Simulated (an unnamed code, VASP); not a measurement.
Rb: VASP beside the unnamed code

File INCAR:

```
SYSTEM = Rb
PREC = Accurate
ENCUT = 520
EDIFF = 1E-7
ISMEAR = 0
SIGMA = 0.1
LREAL = .FALSE.
LASPH = .TRUE.
NELM = 60
ALGO = Normal
ISIF = 2
LWAVE = .FALSE.
LCHARG = .FALSE.
GGA = PE
NBANDS = 10
```

KPOINTS

```
regular mesh
0
G
  16 16 16
  0 0 0
```

POSCAR

```
Rb
1.0
   -2.7453815315      2.7453815315      2.7453815315
    2.7453815315     -2.7453815315      2.7453815315
    2.7453815315      2.7453815315     -2.7453815315
Rb
1
Direct
    0.0000000000      0.0000000000      0.0000000000
```

Input for the unnamed code:

```yaml
crystal:
  lattice:
    - [-2.7453815315, 2.7453815315, 2.7453815315]
    - [2.7453815315, -2.7453815315, 2.7453815315]
    - [2.7453815315, 2.7453815315, -2.7453815315]
  atoms:
    - { symbol: Rb, position: [0.0, 0.0, 0.0] }
basis:
  ecutwfc: 420
kpoints:
  mp_grid: { grid: [16, 16, 16] }
hamiltonian:
  xc: pbe
  pseudopotentials: { kind: paw }
scf:
  occupations: { method: gaussian, width: 0.1 }
output:
  forces: true
  stress: true
  eigenvalues: true
```

Alike in both runs: task single point; functional PBE; k mesh 16 × 16 × 16; occupations gaussian, width 0.1 eV; no spin polarisation.

```csv
,VASP,unnamed code
version,VASP 6.6.1,unnamed code
potentials or method,"VASP PAW PBE potentials, release 64 (Rb_sv)","scalar-relativistic, plane waves, PAW"
plane-wave cutoff (eV),520,420
valence electrons in the cell,9,9
```

|  | VASP | unnamed code | unnamed code less VASP |
| --- | --- | --- | --- |
| gap on the k mesh at the Fermi level (eV) | none | none | - |
| pressure (GPa) | 0.3 | 0.3 | 0.00 |

A gap of «none» marks a metal or a gap that the smearing closes. With one functional, cell and mesh, what is left measures potentials, basis and numerics.

How long it took:

|  | VASP | unnamed code |
| --- | --- | --- |
| wall time | not given | 5.6 s |
| run on | 1 core | 1 thread |
| processor | Intel Xeon 8259CL | Arm Neoverse V2 |
| launch command | `mpirun -np 1 vasp_std > vasp.out` | `dft run input.yaml --threads 1 --pin off --max-ram 3072MiB --backend cpu --events-out ev --progress --plain --runs-dir out` |

Each run was timed once on a shared host, so it is rough. A time includes anything else that the run computed. The unnamed code was a development build. These times show the scale of the cost.
